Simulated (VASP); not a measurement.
Here is a VASP 6.6.1 calculation.

The input INCAR:

```
PREC = Accurate ; ENCUT = 600
EDIFF = 1E-6 ; ISMEAR = 0
SIGMA = 0.02 ; LREAL = F
LASPH = T ; NELM = 120
ALGO = Normal ; ISIF = 2
LWAVE = F ; LCHARG = T
GGA = PE ; LELF = T
LVHAR = T ; NBANDS = 11
GGA_COMPAT = F
```

The input KPOINTS:

```
regular mesh
0
Gamma
  12 12 12
```

Contents of POSCAR:

```
BN
1.0
    0.0000000000      1.7562389440      1.7562389440
    1.7562389440      0.0000000000      1.7562389440
    1.7562389440      1.7562389440      0.0000000000
B N
1 1
Direct
    0.0000000000      0.0000000000      0.0000000000
    0.2500000000      0.2500000000      0.2500000000
```

Potentials or basis: VASP PAW PBE potentials, release 64 (B, N).

Launch:

```sh
$ cat potpaw_PBE.64/B/POTCAR potpaw_PBE.64/N/POTCAR > POTCAR
$ mpirun -np 1 vasp_std > vasp.out
```

Task: Predict the pressure.

Result: 41.9 GPa.

Task: Estimate the band gap on the k mesh.

Result: 4.55 eV (least direct gap 9.23 eV).

Caveat: the cell stands under pressure. PBE gaps usually lie below the measured ones, often by a third to a half.

The PBE single point behind this (2 atoms in its input) took 8.8 s on one MPI rank of Intel Xeon (Emerald Rapids). The host was shared with other jobs.
